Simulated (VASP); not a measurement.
AlP:

```
CELL_PARAMETERS angstrom
0.00000 2.77895 2.77895
2.77895 0.00000 2.77895
2.77895 2.77895 0.00000
ATOMIC_POSITIONS crystal
P 0.75000 0.75000 0.75000
Al 0.00000 0.00000 0.00000
```

Base run:

```yaml
Program: VASP 6.6.1
Functional: PBE
Potentials_or_basis: VASP PAW PBE potentials, release 64 (P, Al)
Cutoff: 500 eV
k_mesh: 8 × 8 × 8
Occupations: fermi-dirac, width 0.05 eV
Spin: no spin polarisation
```

Its results: band gap on the k mesh 1.68 eV, indirect (least direct gap 2.85 eV); pressure -2.2 GPa.

Problem. The run is repeated on the same cell with these changes: functional from PBE to PBEsol. What comes out?

Solution. Band gap on the k mesh 1.54 eV, indirect (least direct gap 2.76 eV); pressure -3.7 GPa.

PBEsol binds more tightly than PBE, so the same cell stands under less pressure.

Caveats: the PAW data sets were made with another functional, which shifts forces and pressure a little (some runs).

A k mesh can miss the band edges.

Wall times with 2 atoms in the input: PBE single point, 12 s on one MPI rank of Intel Xeon Platinum 8375C (Ice Lake); PBEsol single point, 24 s on one MPI rank of Intel Xeon 8259CL. Launch command: `mpirun -np 1 vasp_std > vasp.out`. Each time covers all that its run computed. The hosts were shared with other jobs.
